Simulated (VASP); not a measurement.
# Si21H8F2 in VASP: a series of runs, part 2 of 2

VASP 6.6.1. Earlier steps stand in the parts before.

### Step 4. Single point, PBE

Input file INCAR:

```
  PREC = Accurate
  ENCUT = 520
  EDIFF = 1E-6
  ISMEAR = 0
  SIGMA = 0.05
  LREAL = Auto
  LASPH = True
  NELM = 120
  ALGO = Normal
  ISIF = 2
  LWAVE = False
  LCHARG = True
  GGA = PE
  LELF = True
  LVHAR = True
  NBANDS = 74
  GGA_COMPAT = False
  NELMDL = -8
```

Input file KPOINTS:

```
regular mesh
0
Gamma
  2 2 1
```

Input file POSCAR:

```
Si21H8F2
1.0
    7.6791800000      0.0000000000      0.0000000000
    0.0000000000      7.6791800000      0.0000000000
    0.0000000000      0.0000000000     18.2555000000
H Si F
8 21 2
Direct
    0.4093920184      0.0000000000      0.0547780121
    0.0906079816      0.0000000000      0.0547780121
    0.9093920184      0.0000000000      0.0547780121
    0.5906079816      0.0000000000      0.0547780121
    0.4093920184      0.5000000000      0.0547780121
    0.0906079816      0.5000000000      0.0547780121
    0.9093920184      0.5000000000      0.0547780121
    0.5906079816      0.5000000000      0.0547780121
    0.2500000000      0.0000000000      0.1021883816
    0.7500000000      0.0000000000      0.1021883816
    0.2500000000      0.5000000000      0.1021883816
    0.7500000000      0.5000000000      0.1021883816
    0.2501915569      0.2504375467      0.1728514694
    0.7637336278      0.2490534146      0.1736928597
    0.2431466641      0.7508719681      0.1797971570
    0.7495670111      0.7497743249      0.1789088768
    0.0097631518      0.2601641061      0.2537906384
    0.5059348785      0.2410420123      0.2388282435
   -0.0065241341      0.7525523559      0.2607150174
    0.4967208738      0.7520608971      0.2526778231
   -0.0362480109      0.0115917325      0.3332905152
    0.5058840918      0.0102878172      0.3238295308
   -0.0100212523      0.4979331127      0.3390197475
    0.4984308220      0.4825284731      0.3128374462
    0.2364951727      0.1126259575      0.3636123360
    0.7265119453      0.0778717259      0.4134464134
    0.2635030042      0.4140179030      0.3923571526
    0.7215539940      0.3951705781      0.3946659911
    0.4964188885      0.4851618272      0.4779991236
    0.4855213708      0.6942398798      0.4886589795
    0.4887521845      0.4049815215      0.5594811974
```

Potentials or basis: VASP PAW PBE potentials, release 64 (H, Si, F).

Command:

```bash
> cat potpaw_PBE.64/H/POTCAR potpaw_PBE.64/Si/POTCAR potpaw_PBE.64/F/POTCAR > POTCAR
> mpirun -np 1 vasp_std > vasp.out
```

OUTCAR:

```text
PREC = Accurate
   ENCUT = 520
   EDIFF = 1E-6
   ISMEAR = 0
   LREAL = Auto
   LASPH = True
   NELM = 120
   ISIF = 2
   GGA = PE
   NELMDL = -8

 ion  position               nearest neighbor table
   1  0.409  0.000  0.055-   9 1.50
   2  0.091  0.000  0.055-   9 1.50
   3  0.909  0.000  0.055-  10 1.50
   4  0.591  0.000  0.055-  10 1.50
   5  0.409  0.500  0.055-  11 1.50
   6  0.091  0.500  0.055-  11 1.50
   7  0.909  0.500  0.055-  12 1.50
   8  0.591  0.500  0.055-  12 1.50
   9  0.250  0.000  0.102-   1 1.50   2 1.50  13 2.32  15 2.38
  10  0.750  0.000  0.102-   3 1.50   4 1.50  14 2.32  16 2.38
  11  0.250  0.500  0.102-   5 1.50   6 1.50  13 2.31  15 2.39
  12  0.750  0.500  0.102-   7 1.50   8 1.50  14 2.33  16 2.37
  13  0.250  0.250  0.173-  18 2.30  11 2.31   9 2.32  17 2.37
  14  0.764  0.249  0.174-  18 2.31  10 2.32  12 2.33  17 2.39
  15  0.243  0.751  0.180-  20 2.36   9 2.38  11 2.39  19 2.42
  16  0.750  0.750  0.179-  20 2.36  12 2.37  10 2.38  19 2.40
  17  0.010  0.260  0.254-  13 2.37  14 2.39  23 2.40  21 2.42  25 2.89
  18  0.506  0.241  0.239-  24 2.30  13 2.30  14 2.31  22 2.36
  19  0.993  0.753  0.261-  16 2.40  21 2.40  15 2.42  23 2.42
[... 243 lines left out ...]
  band No.  band energies     occupation
      1     -25.7550      2.00000
      2     -25.2939      2.00000
      3     -12.1389      2.00000
      4     -11.0795      2.00000
      5     -10.4315      2.00000
      6     -10.1965      2.00000
[... 261 lines left out ...]
     64       2.7931      0.00000
     65       2.8867      0.00000
 [bands above 65 left out]

------------------------ aborting loop because EDIFF is reached ----------------------------------------

  FORCE on cell =-STRESS in cart. coord.  units (eV):
  Direction    XX          YY          ZZ          XY          YZ          ZX
  --------------------------------------------------------------------------------------
  -------------------------------------------------------------------------------------
  Total       11.0854129      1.6100632     -0.0600743      0.7473774     -0.0654640     -0.0000077
  in kB       16.4982936      2.3962386     -0.0894079      1.1123132     -0.0974293     -0.0000115
  external PRESSURE =       6.2683748 kB  Pullay stress =       0.0000000 kB

 VOLUME and BASIS-vectors are now :
 -----------------------------------------------------------------------------
  energy-cutoff  :      520.00
  volume of cell :     1076.52
      direct lattice vectors                 reciprocal lattice vectors
     7.679180000  0.000000000  0.000000000     0.130222237  0.000000000  0.000000000
     0.000000000  7.679180000  0.000000000     0.000000000  0.130222237  0.000000000
     0.000000000  0.000000000 18.255500000     0.000000000  0.000000000  0.054778012

 POSITION                                       TOTAL-FORCE (eV/Angst)
 -----------------------------------------------------------------------------------
      3.14379      0.00000      1.00000        -0.618108     -0.066607      0.062674
      0.69580      0.00000      1.00000         0.642355     -0.095202     -0.070480
      6.98338      0.00000      1.00000        -0.648211     -0.155073     -0.082066
      4.53539      0.00000      1.00000         0.602341      0.022988      0.076343
      3.14379      3.83959      1.00000        -0.612305      0.136605      0.024455
      0.69580      3.83959      1.00000         0.642899      0.068320     -0.030617
[... 23 lines left out ...]
      3.72841      5.33119      8.92071        -0.011275      0.172456      0.038747
      3.75322      3.10993     10.21361        -0.009218     -0.066775      0.198970
 -----------------------------------------------------------------------------------
    total drift:                                0.000537     -0.001911      0.008162

  FREE ENERGIE OF THE ION-ELECTRON SYSTEM (eV)
  ---------------------------------------------------
  free  energy   TOTEN  =      -145.4351337180 eV

  energy  without entropy=     -145.4351337180  energy(sigma->0) =     -145.43513372
```

stdout:

```text
POSCAR found type information on POSCAR H SiF
 POSCAR found :  3 types and      31 ions
 scaLAPACK will be used
 LDA part: xc-table for (Slater+PW92), standard interpolation
 POSCAR, INCAR and KPOINTS ok, starting setup
 FFT: planning ... GRIDC
 FFT: planning ... GRID_SOFT
 FFT: planning ... GRID
 WAVECAR not read
 entering main loop
```

Wall time 15 min (1 thread of Oxide Virtual Turin-like, shared host); peak memory 0.97 GiB.

Results:

- Free energy: -145.4351 eV
- Largest force: 0.672 eV/Å
- Band gap on the k mesh: 0.46 eV (least direct gap 0.76 eV)

Forces on the atoms (eV/Å):
```
H   -0.618 -0.067  0.063
H    0.642 -0.095 -0.070
H   -0.648 -0.155 -0.082
H    0.602  0.023  0.076
H   -0.612  0.137  0.024
H    0.643  0.068 -0.031
H   -0.652  0.129 -0.052
H    0.598 -0.030  0.054
Si  -0.462 -0.263  0.003
Si   0.444 -0.265 -0.023
Si  -0.221  0.327  0.007
Si   0.286  0.190  0.053
Si   0.003  0.000 -0.006
Si  -0.005  0.003  0.003
Si   0.001  0.001  0.000
Si   0.001 -0.002  0.000
Si   0.001 -0.006  0.003
Si   0.002 -0.001  0.001
Si   0.002  0.006  0.000
Si  -0.003 -0.002  0.005
Si   0.001  0.002  0.001
Si   0.000  0.003 -0.001
Si  -0.003  0.002 -0.002
Si   0.000  0.002 -0.002
Si  -0.005 -0.002 -0.007
Si   0.003  0.000 -0.007
Si   0.005 -0.008 -0.004
Si  -0.006 -0.005 -0.002
Si   0.022 -0.095 -0.243
F   -0.011  0.172  0.039
F   -0.009 -0.067  0.199
```

Caveat: there is no dipole correction, which matters where the two faces differ.

### Step 5. Overview

```tsv
cell	gap on the mesh (eV)	largest force (eV/Å)
as given, atomic positions A	0.27	0.65
as given, atomic positions B	0.37	0.66
as given, atomic positions C	0.46	0.67
```

Alike in all rows: task single point; level PBE; potentials or basis VASP PAW PBE potentials, release 64 (H, Si, F); no spin polarisation; k mesh 2 × 2 × 1; cutoff (eV) 520; smearing gaussian 0.05 eV.

Caveats: there is no dipole correction, which matters where the two faces differ.

Total energies depend on the potentials used, so only differences within one code and one set of settings carry meaning.
